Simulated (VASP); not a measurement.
**KAg2Ge2: single point with PBE**

KAg2Ge2:

```xyz
5
Lattice="0.0000 4.6161 0.0000 4.6161 0.0000 0.0000 2.3081 2.3081 -5.3872" Properties=species:S:1:pos:R:3 pbc="T T T"
Ge    2.3081    2.3081   -1.2929
Ge    4.6161    4.6161   -4.0942
Ag    2.3081    4.6161   -2.6936
Ag    4.6161    2.3081   -2.6936
K     0.0000    0.0000    0.0000
```

```
Program                 : VASP 6.6.1
Task                    : single point
Functional              : PBE
Potentials or basis     : VASP PAW PBE potentials, release 64 (Ge_d, Ag, K_sv)
Cutoff                  : 410 eV
k mesh                  : 6 × 6 × 6
Occupations             : methfessel-paxton, width 0.0344 eV
Spin                    : no spin polarisation
Dipole correction       : no
k mesh for the DOS      : 9 × 9 × 9
Occupations for the DOS : tetrahedron
Further INCAR settings  : ALGO = Normal; EDIFF = 1e-06; NBANDS = 38
```

The valence electrons inside the program's atomic spheres are Ge 12.25; Ag 9.86; K 7.59.

Levels at points of the mesh, in eV from the Fermi level:
| k point | band 27 | band 28 | band 29 | band 30 | band 31 | band 32 |
| --- | --- | --- | --- | --- | --- | --- |
| (0.00, 0.00, 0.00) | -2.89 | -0.46 | -0.46 | 0.99 | 0.99 | 2.64 |

Wall time 4.5 min on 1 thread of Intel Xeon 8481C, on a shared host, peak memory 0.33 GiB.
